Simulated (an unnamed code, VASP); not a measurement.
# GdO: VASP beside the unnamed code

```
CELL_PARAMETERS angstrom
0.00000 2.71788 2.71788
2.71788 0.00000 2.71788
2.71788 2.71788 0.00000
ATOMIC_POSITIONS crystal
Gd 0.00000 0.00000 0.00000
O 0.75000 0.75000 0.75000
```

Alike in both runs: task single point; functional PBE0; k mesh 4 × 4 × 4; occupations fermi-dirac, width 0.05 eV; collinear spin.

|  | VASP | unnamed code |
| --- | --- | --- |
| version | VASP 6.6.1 | unnamed code |
| potentials or method | VASP PAW PBE potentials, release 64 (Gd, O) | unnamed-code PAW |
| plane-wave cutoff (eV) | 520 | 420 |
| valence electrons in the cell | 24 | 24 |

```tsv
	VASP	unnamed code	unnamed code less VASP
gap on the k mesh at the Fermi level (eV)	none	none	-
pressure (GPa)	-4.1	-4.4	-0.23
net moment per atom (μB)	3.99	3.02	-0.969
size of the moment on the site where the two differ most (μB)	7.06	6.75	-0.314
```

The net moments are unlike, so the other rows may belong to different states. Site moments also hang on the region over which each program counts them. A gap of «none» marks a metal or a gap that the smearing closes.

The k mesh is coarse, so the values compare programs but aren't converged. Neither program's run includes spin-orbit coupling. Noted on the unnamed code's run: the magnetic or orbital state may not be the lowest.

How long it took:

- unnamed code: 85 s of wall time on 2 threads of an Intel Xeon at 2.5 GHz (Skylake/Cascade Lake), started by `dft run input.yaml --threads 2 --pin off --max-ram 5632MiB --backend cpu --events-out ev --progress --plain --runs-dir out`.

Each time is that of a single run on a host shared with other jobs, which can slow it. A run may also have computed things that aren't shown. The unnamed code was a development build. These times show the scale of the cost.
